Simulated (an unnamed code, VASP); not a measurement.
Re: VASP beside the unnamed code

File INCAR:

```
AGGAC = 1.0 ; AGGAX = 1.0
ALDAC = 0.0 ; ALDAX = 1.0
ALGO = Normal ; EDIFF = 1E-7
EDIFFG = -0.01 ; ENCUT = 560
GGA = B5 ; GGA_COMPAT = F
IBRION = 2 ; ISIF = 3
ISMEAR = -1 ; LASPH = T
LCHARG = F ; LREAL = F
LWAVE = F ; NELM = 120
NELMIN = 4 ; NSW = 80
PREC = Accurate ; SIGMA = 0.1
```

KPOINTS

```
k-points
0
Gamma
  8 8 12
```

POSCAR

```
Re
1.0
    4.3646887072      0.0000000000      0.0000000000
   -2.1823443536      3.7799313000      0.0000000000
    0.0000000000      0.0000000000      2.6755541775
Re
3
Direct
    0.0000000000      0.0000000000      0.0000000000
    0.3333333333      0.6666666667      0.5000000000
    0.6666666667      0.3333333333      0.5000000000
```

Input for the unnamed code:

```yaml
crystal:
  lattice:
    - [4.3646887072, 0.0, 0.0]
    - [-2.1823443536, 3.7799313, 0.0]
    - [0.0, 0.0, 2.6755541775]
  atoms:
    - { symbol: Re, position: [0.0, 0.0, 0.0] }
    - { symbol: Re, position: [0.3333333333, 0.6666666667, 0.5] }
    - { symbol: Re, position: [0.6666666667, 0.3333333333, 0.5] }
hamiltonian:
  xc: blyp
  pseudopotentials:
    kind: paw
    paw:
      Re: "pseudopotentials/Re.paw"
basis:
  ecutwfc: 420
  fft_grid_basis: typed
kpoints:
  mp_grid: { grid: [8, 8, 12], shift: [0, 0, 0] }
magnetization:
  spin_polarized: false
scf:
  occupations: { method: fermi_dirac, width: 0.1 }
relax:
  max_steps: 60
  f_tol: 0.01
  cell: {}
output:
  write_density: true
  write_potential: true
  elf: true
  volumetric_format: npy
```

Alike in both runs: task relaxation of cell and atoms; functional BLYP; k mesh 8 × 8 × 12; occupations fermi-dirac, width 0.1 eV; no spin polarisation.

|  | VASP | unnamed code |
| --- | --- | --- |
| version | VASP 6.6.1 | unnamed code |
| potentials or method | VASP PAW PBE potentials, release 64 (Re_sv_GW) | plane waves (420 eV) with PAW, scalar-relativistic |
| plane-wave cutoff (eV) | 560 | 420 |
| valence electrons in the cell | 45 | 45 |

|  | VASP | unnamed code | unnamed code less VASP |
| --- | --- | --- | --- |
| relaxed volume (Å³/atom) | 15.79 | 15.81 | +0.021 |
| relaxed length of the cell vector where the two differ most in proportion (Å) | 2.785 | 2.787 | +0.0028 |

VASP's potentials were made for PBE, not for BLYP.

Neither program's run includes spin-orbit coupling.

How long it took:

|  | VASP | unnamed code |
| --- | --- | --- |
| wall time | not given | 10 s |
| run on | 1 core | 2 threads |
| processor | Intel Xeon 6975P-C (Granite Rapids) | Intel Xeon 6975P-C (Granite Rapids) |
| launch command | `mpirun -np 1 vasp_std > vasp.out` | not recorded |

Each run was timed once on a shared host, so it is rough. The unnamed code's time covers its whole relaxation, of 8 steps. The unnamed code was a development build.
